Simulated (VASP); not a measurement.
# NiO (I4/mmm) in VASP: further runs

Runs on NiO. Level: PBE+U. Tasks: single point.

All numbers are computed with VASP 6.6.1; they aren't measurements. Logs are shortened: lines on timing, memory, paths and dates and some standing lists are left out, and cuts for length are marked.

## 1. The cell of the first run

It takes space group I4/mmm (No. 139, tetragonal). Conventional cell: a = 3.093 Å, b = 3.093 Å, c = 4.267 Å, α = 90.00°, β = 90.00°, γ = 90.00°. Within 2.8 Å of Ni (site symmetry 4/mmm) lie 6 O at 2.13 to 2.19 Å. Within 2.8 Å of O (site symmetry 4/mmm) lie 6 Ni at 2.13 to 2.19 Å.

## 2. Single point, PBE+U, collinear spin, ferromagnetic start (strain +0.0250 x Voigt [1, 1, 0, 0, 0, 0])

The input, INCAR:

```
SYSTEM = NiO
PREC     = Accurate       ! precision mode
ENCUT    = 700            ! plane-wave cutoff, eV
EDIFF    = 1E-6           ! SCF threshold, eV
ISMEAR   = 0              ! smearing method
SIGMA    = 0.05           ! smearing width, eV
LREAL    = .False.        ! projectors in reciprocal space
LASPH    = .True.         ! aspherical terms in the spheres
NELM     = 200            ! most SCF steps
ALGO     = Normal         ! electronic algorithm
ISIF     = 2              ! what is computed and relaxed
LWAVE    = .False.        ! write WAVECAR
LCHARG   = .False.        ! write CHGCAR
ISPIN    = 2              ! spin polarisation
MAGMOM   = 1.91 0.21      ! initial moments
LORBIT   = 11             ! projections on sites
LMAXMIX  = 4              ! l up to which the mixer works
LDAU     = .True.         ! DFT+U
LDAUTYPE = 2            
LDAUL    = 2 -1           ! shell
LDAUU    = 6.2 0          ! U, eV
LDAUJ    = 0 0          
LDAUPRINT= 1            
GGA      = PE             ! functional
NBANDS   = 23             ! bands
GGA_COMPAT= .False.
```

The input, KPOINTS:

```
Automatic mesh
0
Gamma
  12 12 12
  0 0 0
```

The input, POSCAR:

```
NiO
1.0
    0.0000000000      2.1870562834      2.1337134472
    2.1870562834      0.0000000000      2.1337134472
    2.1870562834      2.1870562834      0.0000000000
Ni O
1 1
Direct
    0.0000000000      0.0000000000      0.0000000000
    0.5000000000      0.5000000000      0.5000000000
```

Potentials or basis: VASP PAW PBE potentials, release 64 (Ni_sv_GW, O).

Run with:

```
$ cat potpaw_PBE.64/Ni_sv_GW/POTCAR potpaw_PBE.64/O/POTCAR > POTCAR
$ mpirun -np 1 vasp_std > vasp.out
```

OUTCAR:

```text
SYSTEM = NiO
   PREC = Accurate
   ENCUT = 700
   EDIFF = 1E-6
   ISMEAR = 0
   LREAL = .False.
   LASPH = .True.
   NELM = 200
   ISIF = 2
   ISPIN = 2
   LORBIT = 11
   GGA = PE

 ion  position               nearest neighbor table
   1  0.000  0.000  0.000-   2 2.13   2 2.13   2 2.19   2 2.19   2 2.19   2 2.19
   2  0.500  0.500  0.500-   1 2.13   1 2.13   1 2.19   1 2.19   1 2.19   1 2.19

  LATTYP: Found a body centered tetragonal cell.
 ALAT       =     3.0929646577
 C/A-ratio  =     1.3797205486

  Lattice vectors:

 A1 = (   0.0000000000,  -2.1870562834,  -2.1337134472)
 A2 = (   0.0000000000,   2.1870562834,  -2.1337134472)
 A3 = (   2.1870562834,   0.0000000000,   2.1337134472)

Analysis of symmetry for initial positions (statically):
=====================================================================
 Subroutine PRICEL returns:
 Original cell was already a primitive cell.

 Routine SETGRP: Setting up the symmetry group for a
 body centered tetragonal supercell.

 Subroutine GETGRP returns: Found 16 space group operations
 (whereof 16 operations were pure point group operations)
 out of a pool of 16 trial point group operations.

The static configuration has the point symmetry D_4h.

Analysis of symmetry for dynamics (positions and initial velocities):
=====================================================================
 Subroutine PRICEL returns:
 Original cell was already a primitive cell.

 Routine SETGRP: Setting up the symmetry group for a
 body centered tetragonal supercell.

 Subroutine GETGRP returns: Found 16 space group operations
 (whereof 16 operations were pure point group operations)
 out of a pool of 16 trial point group operations.

The dynamic configuration has the point symmetry D_4h.

Analysis of structural, dynamic, and magnetic symmetry:
=====================================================================
 Subroutine PRICEL returns:
 Original cell was already a primitive cell.

 Routine SETGRP: Setting up the symmetry group for a
 body centered tetragonal supercell.

 Subroutine GETGRP returns: Found 16 space group operations
 (whereof 16 operations were pure point group operations)
 out of a pool of 16 trial point group operations.

The overall configuration has the point symmetry D_4h.

 Subroutine INISYM returns: Found 16 space group operations
 (whereof 16 operations are pure point group operations),
 and found     1 'primitive' translations

----------------------------------------------------------------------------------------

                                     Primitive cell

  volume of cell :      20.4120

  direct lattice vectors                    reciprocal lattice vectors
     0.000000000  2.187056283  2.133713447    -0.228617802  0.228617802  0.234333247
     2.187056283  0.000000000  2.133713447     0.228617802 -0.228617802  0.234333247
     2.187056283  2.187056283  0.000000000     0.228617802  0.228617802 -0.234333247

  length of vectors
     3.055478401  3.055478401  3.092964658     0.399304732  0.399304732  0.399304732

  position of ions in fractional coordinates (direct lattice)
     0.000000000  0.000000000  0.000000000
     0.500000000  0.500000000  0.500000000

  ion indices of the primitive-cell ions
   primitive index   ion index
                 1           1
                 2           2

----------------------------------------------------------------------------------------

 KPOINTS: Automatic mesh

Automatic generation of k-mesh.
 Grid dimensions read from file:
 generate k-points for:   12   12   12

 Generating k-lattice:

  Cartesian coordinates                     Fractional coordinates (reciprocal lattice)
    -0.019051483  0.019051483  0.019527771     0.083333333  0.000000000  0.000000000
     0.019051483 -0.019051483  0.019527771     0.000000000  0.083333333  0.000000000
     0.019051483  0.019051483 -0.019527771     0.000000000  0.000000000  0.083333333

  Length of vectors
     0.033275394  0.033275394  0.033275394

  Shift w.r.t. Gamma in fractional coordinates (k-lattice)
     0.000000000  0.000000000  0.000000000

 Subroutine IBZKPT returns following result:
 ===========================================

 Found    163 irreducible k-points:

 Following reciprocal coordinates:
            Coordinates               Weight
  0.000000  0.000000  0.000000      1.000000
  0.083333  0.000000  0.000000      8.000000
  0.166667  0.000000  0.000000      8.000000
  0.250000  0.000000  0.000000      8.000000
  0.333333  0.000000  0.000000      8.000000
  0.416667  0.000000  0.000000      8.000000
[... 16 lines left out ...]
  0.500000  0.166667  0.000000      8.000000
 -0.416667  0.166667  0.000000      8.000000
 [... further k-points ...]
   k-points           NKPTS =    163   k-points in BZ     NKDIM =    163   number of bands    NBANDS=     23
   number of dos      NEDOS =    301   number of ions     NIONS =      2
   total plane-waves  NPLWV =  21952
   dimension x,y,z NGX =    28 NGY =   28 NGZ =   28
   dimension x,y,z NGXF=    56 NGYF=   56 NGZF=   56
   ions per type =               1   1
   NGX,Y,Z   is equivalent  to a cutoff of  15.23, 15.23, 15.05 a.u.
   NGXF,Y,Z  is equivalent  to a cutoff of  30.47, 30.47, 30.10 a.u.
 SYSTEM =  NiO
   PREC   = accura    normal or accurate (medium, high low for compatibility)
   ISTART =      0    job   : 0-new  1-cont  2-samecut
   ICHARG =      2    charge: 1-file 2-atom 10-const
   ISPIN  =      2    spin polarized calculation?
   LNONCOLLINEAR =      F non collinear calculations
   LSORBIT =      F    spin-orbit coupling
   LASPH  =      T    aspherical Exc in radial PAW
   ENCUT  =  700.0 eV  51.45 Ry    7.17 a.u.   6.59  6.59  6.67*2*pi/ulx,y,z
   NELM   =    200;   NELMIN=  2; NELMDL= -5     # of ELM steps
   EDIFF  = 0.1E-05   stopping-criterion for ELM
   LREAL  =      F    real-space projection
   EDIFFG = 0.1E-04   stopping-criterion for IOM
   NSW    =      0    number of steps for IOM
   IBRION =     -1    ionic relax: 0-MD 1-quasi-New 2-CG
   NFREE  =      0    steps in history (QN), initial steepest desc. (CG)
   ISIF   =      2    stress and relaxation
   ISYM   =      2    0-nonsym 1-usesym 2-fastsym
   POTIM  = 0.5000    time-step for ionic-motion
   TEBEG  =    0.0;   TEEND  =   0.0 temperature during run
   PSTRESS=    0.0 pullay stress
   NELECT =      24.0000    total number of electrons
   NUPDOWN=      -1.0000    fix difference up-down
   EMIN   =  10.00;   EMAX   =-10.00  energy-range for DOS
   EFERMI =   0.00;   METHOD = LEGACY
   ISMEAR =     0;   SIGMA  =   0.05  broadening in eV -4-tet -1-fermi 0-gaus
   EFERMI_NEDOS =   21; number of points for ismear=-14 and -15
   IALGO  =     38    algorithm
   IMIX   =      4    mixing-type and parameters
     AMIX     =   0.40;   BMIX     =  1.00
     AMIX_MAG =   1.60;   BMIX_MAG =  1.00
  volume/ion in A,a.u.               =      10.21        68.87
  Fermi-wavevector in a.u.,A,eV,Ry     =   1.727892  3.265242 40.621697  2.985611
  Thomas-Fermi vector in A             =   2.802930
   LORBIT       =     11    0 simple, 1 ext, 2 COOP (PROOUT), +10 PAW based schemes
 LDA+U is selected, type is set to LDAUTYPE =  2
   angular momentum for each species LDAUL =     2   -1
   U (eV)           for each species LDAUU =   6.2  0.0
   J (eV)           for each species LDAUJ =   0.0  0.0
   GGA     = PE    functional components
   LHFCALC =     F    Hartree Fock is set to
   AEXX    =    0.0000 exact exchange contribution
   IVDW    =     0    specifies the selected vdW correction
   LEPSILON=     F    determine dielectric tensor
   LRPA    =     F    only Hartree local field effects (RPA)
 spin polarized calculation
 Gauss-broadening in eV      SIGMA  =   0.05
  energy-cutoff  :      700.00
  volume of cell :       20.41
 maximum number of plane-waves:       889
   NGX = 13   NGY = 13   NGZ = 13

atom =   1  type =  1  l = 2

 onsite density matrix

spin component  1

  0.9389  0.0000 -0.0000  0.0000  0.0000
  0.0000  0.9395 -0.0000 -0.0000  0.0000
 -0.0000 -0.0000  0.9661 -0.0000  0.0000
  0.0000 -0.0000 -0.0000  0.9395 -0.0000
  0.0000  0.0000  0.0000 -0.0000  0.9642

spin component  2

  0.9320  0.0000  0.0000  0.0000 -0.0000
  0.0000  0.9326 -0.0000  0.0000 -0.0000
  0.0000 -0.0000  0.0875  0.0000  0.0000
  0.0000  0.0000  0.0000  0.9326  0.0000
 -0.0000 -0.0000  0.0000  0.0000  0.0800

 occupancies and eigenvectors

  o =  0.0800  v =  0.0000  0.0000  0.0000  0.0000  0.0000  0.0000 -0.0000  0.0000 -0.0000 -1.0000      0.0000  0.0000  0.0000  0.0000  0.0000  0.0000  0.0000  0.0000  0.0000  0.0000
  o =  0.0875  v =  0.0000  0.0000  0.0000  0.0000  0.0000  0.0000 -0.0000 -1.0000  0.0000 -0.0000      0.0000  0.0000  0.0000  0.0000  0.0000  0.0000  0.0000  0.0000  0.0000  0.0000
  o =  0.9320  v =  0.0000  0.0000  0.0000  0.0000  0.0000  1.0000  0.0000  0.0000  0.0000  0.0000      0.0000  0.0000  0.0000  0.0000  0.0000  0.0000  0.0000  0.0000  0.0000  0.0000
  o =  0.9326  v =  0.0000  0.0000  0.0000  0.0000  0.0000  0.0000 -0.7918  0.0000  0.6107 -0.0000      0.0000  0.0000  0.0000  0.0000  0.0000  0.0000  0.0000  0.0000  0.0000  0.0000
  o =  0.9326  v =  0.0000  0.0000  0.0000  0.0000  0.0000  0.0000  0.6107  0.0000  0.7918  0.0000      0.0000  0.0000  0.0000  0.0000  0.0000  0.0000  0.0000  0.0000  0.0000  0.0000
  o =  0.9389  v =  1.0000  0.0000  0.0000  0.0000  0.0000  0.0000  0.0000  0.0000  0.0000  0.0000      0.0000  0.0000  0.0000  0.0000  0.0000  0.0000  0.0000  0.0000  0.0000  0.0000
  o =  0.9395  v =  0.0000 -0.6924  0.0000  0.7215  0.0000  0.0000  0.0000  0.0000  0.0000  0.0000      0.0000  0.0000  0.0000  0.0000  0.0000  0.0000  0.0000  0.0000  0.0000  0.0000
  o =  0.9395  v =  0.0000 -0.7215 -0.0000 -0.6924  0.0000  0.0000  0.0000  0.0000  0.0000  0.0000      0.0000  0.0000  0.0000  0.0000  0.0000  0.0000  0.0000  0.0000  0.0000  0.0000
  o =  0.9642  v =  0.0000 -0.0000  0.0000 -0.0000 -1.0000  0.0000  0.0000  0.0000  0.0000  0.0000      0.0000  0.0000  0.0000  0.0000  0.0000  0.0000  0.0000  0.0000  0.0000  0.0000
  o =  0.9661  v =  0.0000 -0.0000 -1.0000  0.0000 -0.0000  0.0000  0.0000  0.0000  0.0000  0.0000      0.0000  0.0000  0.0000  0.0000  0.0000  0.0000  0.0000  0.0000  0.0000  0.0000

 number of electron      24.0000015 magnetization       2.0000282

 Free energy of the ion-electron system (eV)
  ---------------------------------------------------
  ext. energy  EPLUGINS =         0.00000000
  ---------------------------------------------------
  free energy    TOTEN  =       -10.22241218 eV

  energy without entropy =      -10.22241218  energy(sigma->0) =      -10.22241218

 E-fermi :   5.2901     XC(G=0): -12.3235

 val. band max:        4.8739552436   @ k =   0.5000   0.0000   0.0000
 cond. band min:       6.5748360820   @ k =   0.0000   0.0000   0.0000
 fundamental gap:      1.7008808384
 Fermi energy:         5.2900691577

 spin component 1

 k-point     1 :       0.0000    0.0000    0.0000
  band No.  band energies     occupation
      1     -99.2004      1.00000
      2     -59.5832      1.00000
      3     -59.5832      1.00000
      4     -59.5561      1.00000
      5     -13.3617      1.00000
      6      -0.7116      1.00000
[... 1241 lines left out ...]
     22      34.5475      0.00000
     23      35.0248      0.00000

 [... further k-points ...]

------------------------ aborting loop because EDIFF is reached ----------------------------------------

  FORCE on cell =-STRESS in cart. coord.  units (eV):
  Direction    XX          YY          ZZ          XY          YZ          ZX
  --------------------------------------------------------------------------------------
  -------------------------------------------------------------------------------------
  Total       -1.4164563     -1.4164563     -0.9441358      0.0000000      0.0000000      0.0000000
  in kB     -111.1802785   -111.1802785    -74.1069655      0.0000000      0.0000000      0.0000000
  external PRESSURE =     -98.8225075 kB  Pullay stress =       0.0000000 kB

 VOLUME and BASIS-vectors are now :
 -----------------------------------------------------------------------------
  energy-cutoff  :      700.00
  volume of cell :       20.41
      direct lattice vectors                 reciprocal lattice vectors
     0.000000000  2.187056283  2.133713447    -0.228617802  0.228617802  0.234333247
     2.187056283  0.000000000  2.133713447     0.228617802 -0.228617802  0.234333247
     2.187056283  2.187056283  0.000000000     0.228617802  0.228617802 -0.234333247

 POSITION                                       TOTAL-FORCE (eV/Angst)
 -----------------------------------------------------------------------------------
      0.00000      0.00000      0.00000         0.000000      0.000000      0.000000
      2.18706      2.18706      2.13371        -0.000000     -0.000000      0.000000
 -----------------------------------------------------------------------------------
    total drift:                                0.000000      0.000000      0.000000

  FREE ENERGIE OF THE ION-ELECTRON SYSTEM (eV)
  ---------------------------------------------------
  free  energy   TOTEN  =       -10.2224121809 eV

  energy  without entropy=      -10.2224121809  energy(sigma->0) =      -10.22241218

 total charge

# of ion       s       p       d       f       tot
--------------------------------------------------
    1        2.151   6.185   7.688   0.007  16.031
    2        1.545   3.439   0.000   0.000   4.984
--------------------------------------------------
tot          3.696   9.624   7.688   0.007  21.014

 magnetization (x)

# of ion       s       p       d       f       tot
--------------------------------------------------
    1        0.010   0.011   1.780   0.001   1.802
    2        0.019   0.138   0.000   0.000   0.156
--------------------------------------------------
tot          0.028   0.148   1.780   0.001   1.958
```

Wall time 2.4 min (1 thread of Intel Xeon 6975P-C (Granite Rapids), shared host); peak memory 0.34 GiB.

Results:

| Property | Result |
| --- | --- |
| Free energy | -10.2224 eV |
| Pressure | -9.9 GPa |
| Band gap on the k mesh | 1.70 eV (least direct gap 2.72 eV) |
| Net moment | 2.00 μB per cell |
| Site moments | Ni +1.80; O +0.16 μB |
| Valence electrons inside the program's atomic spheres | Ni 16.03; O 4.98 |

Levels at points of the mesh, in eV from the valence-band top:
Spin up:
```csv
k point,band 11,band 12,band 13,band 14,band 15,band 16
"(0.00, 0.00, 0.00)",-1.41,-1.32,-1.32,1.70,18.05,18.08
"(0.50, 0.00, 0.00)",-2.98,-0.13,0.00,6.03,9.78,13.59
"(0.50, 0.50, 0.00)",-3.85,-2.63,-2.63,5.95,11.01,11.54
"(0.50, 0.00, 0.50)",-3.84,-2.64,-2.45,5.95,10.68,11.85
```
Spin down:
| k point | band 9 | band 10 | band 11 | band 12 | band 13 | band 14 |
| --- | --- | --- | --- | --- | --- | --- |
| (0.00, 0.00, 0.00) | -1.12 | -1.02 | -1.02 | 2.00 | 2.84 | 2.92 |
| (0.50, 0.00, 0.00) | -2.07 | -1.88 | -1.71 | 4.78 | 4.93 | 6.21 |
| (0.50, 0.50, 0.00) | -2.73 | -2.35 | -2.35 | 3.31 | 3.56 | 6.59 |
| (0.50, 0.00, 0.50) | -2.71 | -2.36 | -2.17 | 3.27 | 3.56 | 6.57 |

Eigenvalues of the final occupation matrices:
| site | spin | trace | eigenvalues |
| --- | --- | --- | --- |
| site 1 d | 1 | 4.75 | 0.94 0.94 0.94 0.96 0.97 |
| site 1 d | 2 | 2.96 | 0.08 0.09 0.93 0.93 0.93 |

Caveat: the cell differs from its parent crystal (strain +0.0250 x Voigt [1, 1, 0, 0, 0, 0]); the cell stands under tension; a cell with one magnetic atom can't hold antiferromagnetic order, which such compounds often take. The state reached can hang on the start; a lower one may exist.

## 3. Single point, PBE+U, collinear spin, ferromagnetic start (strain -0.0500 x Voigt [1, 1, 0, 0, 0, 0])

The input, INCAR:

```
SYSTEM = NiO
PREC = Accurate
ENCUT = 700
EDIFF = 1E-6
ISMEAR = 0
SIGMA = 0.05
LREAL = .FALSE.
LASPH = .TRUE.
NELM = 200
ALGO = Normal
ISIF = 2
LWAVE = .FALSE.
LCHARG = .FALSE.
ISPIN = 2
MAGMOM = 1.91 0.21
LORBIT = 11
LMAXMIX = 4
LDAU = .TRUE.
LDAUTYPE = 2
LDAUL = 2 -1
LDAUU = 6.2 0
LDAUJ = 0 0
LDAUPRINT = 1
GGA = PE
NBANDS = 23
GGA_COMPAT = .FALSE.
```

The input, KPOINTS:

```
regular mesh
0
G
  12 12 12
  0 0 0
```

The input, POSCAR:

```
NiO
1.0
    0.0000000000      2.0270277748      2.1337134472
    2.0270277748      0.0000000000      2.1337134472
    2.0270277748      2.0270277748      0.0000000000
Ni O
1 1
Direct
    0.0000000000      0.0000000000      0.0000000000
    0.5000000000      0.5000000000      0.5000000000
```

Potentials or basis: VASP PAW PBE potentials, release 64 (Ni_sv_GW, O).

Run with:

```
$ cat potpaw_PBE.64/Ni_sv_GW/POTCAR potpaw_PBE.64/O/POTCAR > POTCAR
$ mpirun -np 1 vasp_std > vasp.out
```

Wall time 3.6 min (1 thread of Intel Xeon Platinum 8488C (Sapphire Rapids), shared host); peak memory 0.32 GiB.

Results (log left out):

* Free energy: -10.1193 eV
* Pressure: 21.5 GPa
* Band gap on the k mesh: 2.03 eV (least direct gap 3.00 eV)
* Net moment: 2.00 μB per cell
* Site moments: Ni +1.78; O +0.18 μB
* Valence electrons inside the program's atomic spheres: Ni 16.16; O 5.07

Stress tensor (GPa, compression positive):
```
27.28  0.00  0.00
 0.00 27.28  0.00
 0.00  0.00  9.94
```

Levels at points of the mesh, in eV from the valence-band top:
Spin up:
```
           k point  band 9  band 10  band 11  band 12  band 13  band 14  band 15  band 16  band 17  band 18
(0.00, 0.00, 0.00)   -4.87    -4.87    -2.22    -2.22    -2.06     2.37    18.39    18.87    19.02    19.02
(0.50, 0.00, 0.00)   -4.36    -4.34    -3.16    -0.37     0.00     6.15    11.03    14.11    15.30    21.69
(0.50, 0.50, 0.00)   -4.90    -4.03    -4.03    -3.46    -3.46     6.82    11.13    12.53    18.06    18.06
(0.50, 0.00, 0.50)   -4.74    -4.07    -3.94    -3.87    -3.47     6.73    11.81    11.83    16.88    17.97
```
Spin down:
| k point | band 7 | band 8 | band 9 | band 10 | band 11 | band 12 | band 13 | band 14 | band 15 | band 16 |
| --- | --- | --- | --- | --- | --- | --- | --- | --- | --- | --- |
| (0.00, 0.00, 0.00) | -3.83 | -3.83 | -1.87 | -1.87 | -1.70 | 2.03 | 2.44 | 3.04 | 18.34 | 19.13 |
| (0.50, 0.00, 0.00) | -4.52 | -4.24 | -2.57 | -2.25 | -2.03 | 4.76 | 5.20 | 6.34 | 11.53 | 14.48 |
| (0.50, 0.50, 0.00) | -4.73 | -3.14 | -3.14 | -2.91 | -2.91 | 2.89 | 3.49 | 7.41 | 11.45 | 12.83 |
| (0.50, 0.00, 0.50) | -4.72 | -3.55 | -3.14 | -2.95 | -2.81 | 2.96 | 3.55 | 7.36 | 12.09 | 12.13 |

Eigenvalues of the final occupation matrices:
| site | spin | trace | eigenvalues |
| --- | --- | --- | --- |
| site 1 d | 1 | 4.76 | 0.94 0.94 0.94 0.97 0.97 |
| site 1 d | 2 | 3.00 | 0.09 0.11 0.93 0.93 0.93 |

Caveat: the cell differs from its parent crystal (strain -0.0500 x Voigt [1, 1, 0, 0, 0, 0]); the stress differs along the axes, from 10 to 27 GPa; a cell with one magnetic atom can't hold antiferromagnetic order, which such compounds often take.
